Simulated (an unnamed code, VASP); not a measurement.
**Two plane-wave programs on Ge2Sb2Te5**

```
CELL_PARAMETERS angstrom
4.39530 0.00000 0.00000
-2.19765 3.80644 0.00000
0.00000 0.00000 17.02211
ATOMIC_POSITIONS crystal
Ge 0.00000 0.00000 0.33147
Ge 0.00000 0.00000 0.66853
Sb 0.33333 0.66667 0.11216
Sb 0.66667 0.33333 0.88784
Te 0.00000 0.00000 0.00000
Te 0.33333 0.66667 0.79136
Te 0.66667 0.33333 0.20864
Te 0.33333 0.66667 0.40975
Te 0.66667 0.33333 0.59025
```

Alike in both runs: task single point; functional PBE; k mesh 12 × 12 × 2; occupations gaussian, width 0.03 eV; no spin polarisation.

```csv
,VASP,unnamed code
version,VASP 6.6.1,unnamed code
potentials or method,"VASP PAW PBE potentials, release 64 (Ge_d, Sb, Te)","scalar-relativistic, plane waves, PAW"
plane-wave cutoff (eV),520,420
valence electrons in the cell,68,138
```

```csv
,VASP,unnamed code,unnamed code less VASP
gap on the k mesh at the Fermi level (eV),none,none,-
pressure (GPa),-0.2,-0.2,+0.02
"traceless stress, the component that is largest in VASP (GPa)",1.77,1.78,+0.013
rms of the force components (eV/Å),0.076,0.071,-0.0051
```

Atom by atom the forces differ by 0.007 eV/Å (rms over components). A gap of «none» marks a metal or a gap that the smearing closes. With one functional, cell and mesh, what is left measures potentials, basis and numerics. VASP's potentials hold 68 valence electrons a cell and the unnamed code's 138, so a difference there can come from the potentials and not from the codes.

Spin-orbit coupling is off throughout.

How long it took:

|  | VASP | unnamed code |
| --- | --- | --- |
| wall time | not given | 48 s |
| run on | 1 core | 2 threads |
| processor | AMD EPYC 7R13 (Zen 3) | Arm Neoverse N1 |
| launch command | `mpirun -np 1 vasp_std > vasp.out` | `dft run input.yaml --threads 2 --pin off --max-ram 4096MiB --backend cpu --events-out ev --progress --plain --runs-dir out` |

Each time is that of a single run on a shared host, so it is rough. A time includes anything else that the run computed. The unnamed code was a development build. These times show the scale of the cost.
